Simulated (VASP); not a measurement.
Wanted: the native input for a VASP 6.6.1 run.

```yaml
Task: single point
Functional: r2SCAN
Potentials_or_basis: VASP PAW PBE potentials, release 64 (Mg, I)
Cutoff: 520 eV
k_mesh: 4 × 4 × 4
Occupations: fermi-dirac, width 0.02 eV
Spin: no spin polarisation
Dipole_correction: no
Further_INCAR_settings: ALGO = Normal; EDIFF = 1e-07; NBANDS = 15
```

MgI2:

```xyz
3
Lattice="0.0000 3.7683 3.7683 3.7683 0.0000 3.7683 3.7683 3.7683 0.0000" Properties=species:S:1:pos:R:3 pbc="T T T"
Mg   -0.2097   -0.2005   -0.0412
I     1.9289    1.8699    1.9654
I     5.7079    5.7087    5.6491
```

The input as run:

POSCAR

```
MgI2
1.0
    0.0000000000      3.7682520000      3.7682520000
    3.7682520000      0.0000000000      3.7682520000
    3.7682520000      3.7682520000      0.0000000000
Mg I
1 2
Direct
   -0.0042498485     -0.0066878489     -0.0489623571
    0.2529625142      0.2686172528      0.2432635875
    0.7496759771      0.7494551851      0.7652710063
```

INCAR.step1

```
ALGO = Normal
EDIFF = 1E-4
ENCUT = 520
GGA = PE
ISMEAR = -1
LASPH = True
LCHARG = False
LREAL = False
LWAVE = True
NBANDS = 15
NELM = 80
PREC = Accurate
SIGMA = 0.02
```

INCAR.step2

```
ALGO = Normal
EDIFF = 1E-7
ENCUT = 520
ISIF = 2
ISMEAR = -1
ISTART = 1
LASPH = True
LCHARG = False
LMIXTAU = True
LREAL = False
LWAVE = False
METAGGA = R2SCAN
NBANDS = 15
NELM = 80
PREC = Accurate
SIGMA = 0.02
```

KPOINTS

```
k-points
0
Gamma
  4 4 4
```

Potentials or basis: VASP PAW PBE potentials, release 64 (Mg, I).

Launch:

```console
$ cat potpaw_PBE.64/Mg/POTCAR potpaw_PBE.64/I/POTCAR > POTCAR
$ cp INCAR.step1 INCAR
$ mpirun -np 1 vasp_std > vasp.out
$ cp INCAR.step2 INCAR
$ mpirun -np 1 vasp_std > vasp.out
```

Results of the run:

- Pressure: 0.2 GPa
- Largest force: 0.209 eV/Å
- Band gap on the k mesh: 1.31 eV (least direct gap 1.54 eV)

Caveat: the atoms stand as in a frame of molecular dynamics; the structure was generated, so it needn't be the stable form of MgI2; the PAW data sets were made with another functional, which shifts forces and pressure a little; spin-orbit coupling is left out, which moves the levels of the heavy elements.

It took 5 min on 1 thread of Intel(R) Xeon(R) Platinum 8259CL CPU @ 2.50GHz (Skylake/Cascade Lake), with other jobs on the host, peak memory 0.28 GiB.
